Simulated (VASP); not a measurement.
**AlH6C16Cl3: single point with r2SCAN**

The system is AlH6C16Cl3, a slab with vacuum.

```
H C Al Cl
1.0
     5.04874    0.00000    0.00000
     2.52437    4.37234    0.00000
     0.00000    0.00000   16.77643
H C Al Cl
6 16 1 3
Cartesian
  1.2622 0.7287 1.0000
  3.7866 0.7287 1.0000
  2.5244 2.9149 1.0000
  5.0487 2.9149 1.0000
  1.2633 2.1249 5.7795
  3.7869 2.1340 5.7771
  1.2622 0.7287 2.1000
  3.7866 0.7287 2.1000
  2.5244 2.9149 2.1000
  5.0487 2.9149 2.1000
  0.0000 1.4574 2.6153
  2.5244 1.4574 2.6153
  1.2622 3.6436 2.6153
  3.7866 3.6436 2.6153
  0.0001 1.4231 4.1797
  2.5250 1.4246 4.1792
  1.2645 3.6252 4.2439
  3.7849 3.6245 4.2359
  0.0005 -0.0317 4.5396
  2.5245 -0.0350 4.5156
  1.2615 2.1445 4.6864
  3.7881 2.1464 4.6844
  7.8090 0.8381 9.4907
  7.7878 0.0202 7.5815
  7.7977 2.9298 9.4790
  7.8011 0.0193 11.3976
```

| Item | Value |
| --- | --- |
| Program | VASP 6.6.1 |
| Task | single point |
| Functional | r2SCAN |
| Potentials or basis | VASP PAW PBE potentials, release 64 (H, C, Al, Cl) |
| Cutoff | 580 eV |
| k mesh | 3 × 3 × 1 |
| Occupations | gaussian, width 0.05 eV |
| Spin | no spin polarisation |
| Dipole correction | no |
| Further INCAR settings | ALGO = Normal; EDIFF = 1e-06; NBANDS = 66 |

```json
{"Largest force": "1.659 eV/Å", "Band gap on the k mesh": "zero (filled and empty bands touch)"}
```

Forces on the atoms (eV/Å):
```
H    0.003 -0.033  0.044
H   -0.002 -0.038  0.050
H   -0.010  0.045  0.021
H    0.009  0.047  0.009
H    0.001  0.001  0.060
H    0.000 -0.001  0.065
C   -0.011  0.012  1.308
C    0.011  0.018  1.333
C    0.013 -0.042  1.327
C   -0.013 -0.056  1.275
C    0.010  0.125 -1.076
C   -0.003  0.131 -1.144
C   -0.019 -0.073 -1.615
C    0.019 -0.125 -1.655
C    0.001  0.011 -0.004
C   -0.001  0.011  0.001
C    0.002 -0.017 -0.009
C    0.000 -0.014  0.000
C    0.000 -0.001  0.038
C   -0.002 -0.002  0.028
C   -0.002  0.004 -0.025
C    0.001  0.004 -0.033
Al  -0.002  0.016 -0.003
Cl  -0.001  0.012  0.046
Cl  -0.001 -0.048  0.001
Cl  -0.003  0.013 -0.043
```

Levels at points of the mesh, in eV from the Fermi level:
```
           k point  band 43  band 44  band 45  band 46  band 47  band 48  band 49  band 50  band 51  band 52
(0.00, 0.00, 0.00)    -3.09    -2.98    -1.63    -1.62    -0.46    -0.02     0.70     1.72     2.45     3.78
```

Run time: 31 min on 1 thread of Intel Xeon 8259CL, with other jobs on the host, peak memory 0.63 GiB.

Caveat: the k points lie up to 0.48 Å⁻¹ apart; there is no dipole correction, which matters where the two faces differ; the PAW data sets were made with another functional, which shifts forces and pressure a little.
